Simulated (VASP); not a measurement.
Wanted: the native input for a VASP 6.6.1 run.

| Item | Value |
| --- | --- |
| Task | single point |
| Functional | PBEsol |
| Dispersion | D3(BJ) |
| Potentials or basis | VASP PAW PBE potentials, release 64 (Ge_d, As, Al) |
| Cutoff | 520 eV |
| k mesh | 4 × 3 × 2 |
| Occupations | fermi-dirac, width 0.05 eV |
| Spin | no spin polarisation |
| Dipole correction | no |
| Further INCAR settings | ALGO = Normal; EDIFF = 1e-07; NBANDS = 36 |

The structure of Al3Ge2As3 (an interface model) lies in POSCAR:

```
Al3Ge2As3
1.0
    2.8370490000     -2.8370490000      0.0000000000
    0.0000000000      0.0000000000      5.6740990000
   -5.6747520000     -5.6747520000      0.0000000000
Ge As Al
2 3 3
Direct
    0.9965650000      0.9988350000      0.9996840000
    0.4974110000      0.7488430000      0.0055160000
    0.9937850000      0.2496290000      0.7491170000
    0.9950960000      0.2462710000      0.2546400000
    0.4963890000      0.7543080000      0.4986610000
    0.9914050000      0.9979150000      0.4969470000
    0.4953560000      0.4951530000      0.7493270000
    0.5003830000      0.5016200000      0.2512740000
```

One way to write it, as run:

INCAR

```
SYSTEM = Al3Ge2As3
  PREC = Accurate
  ENCUT = 520
  EDIFF = 1E-7
  ISMEAR = -1
  SIGMA = 0.05
  LREAL = .False.
  LASPH = .True.
  NELM = 100
  ALGO = Normal
  ISIF = 2
  LWAVE = .False.
  LCHARG = .False.
  GGA = PS
  IVDW = 12
  NBANDS = 36
```

KPOINTS

```
regular mesh
0
Gamma
  4 3 2
  0 0 0
```

Potentials or basis: VASP PAW PBE potentials, release 64 (Ge_d, As, Al).

Run with:

```bash
$ cat potpaw_PBE.64/Ge_d/POTCAR potpaw_PBE.64/As/POTCAR potpaw_PBE.64/Al/POTCAR > POTCAR
$ mpirun -np 1 vasp_std > vasp.out
```

Results of the run:

- Pressure: -1.0 GPa
- Largest force: 0.767 eV/Å
- Band gap on the k mesh: 0.50 eV, direct
- Dispersion energy per atom: -0.282 eV

Caveat: three body term missing; the PAW data sets were made with another functional, which shifts forces and pressure a little.

It took 2.9 min on 1 thread of AMD EPYC 7R13, with other jobs on the host, peak memory 0.27 GiB.
